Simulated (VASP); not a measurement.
Runs of VASP 6.6.1 on MgS. The structure is that of space group Fm-3m (No. 225), or close to it. The cells are those of the table. 

| cell | gap on the mesh (eV) | pressure (GPa) |
| --- | --- | --- |
| a = 3.624 Å, angles 60.0°, 2 atoms | (a) | 4.8 |
| a = 3.652, b = 3.652, c = 3.624 Å, angles 60.3, 60.3, 59.5°, 2 atoms | 2.77 | 3.4 |
| a = 3.708, b = 3.708, c = 3.624 Å, angles 60.7, 60.7, 58.5°, 2 atoms | 2.60 | (b) |
| a = 3.734 Å, angles 60.0°, 2 atoms | 2.68 | -2.3 |
| a = 3.625, b = 3.625, c = 3.569 Å, angles 60.5, 60.5, 59.0°, 2 atoms | 2.77 | (c) |

Alike in all rows: task single point; level PBE; potentials or basis VASP PAW PBE potentials, release 64 (Mg, S); no spin polarisation; k mesh 8 × 8 × 8; cutoff (eV) 600; smearing gaussian 0.05 eV.

Task: Estimate the missing entries.

Result: (a) 2.87; (b) 1.3; (c) 6.5.

Caveats: the cell stands under pressure (at least some runs).

A k mesh can miss the band edges.

Cost: 5 timed runs behind this (PBE single point; inputs of 2 atoms) needed 9.5 to 23 s of wall time each (median 19 s), on one MPI rank of Intel Xeon Platinum 8375C (Ice Lake). Launch command: `mpirun -np 1 vasp_std > vasp.out`. The hosts were shared, so the times are rough.
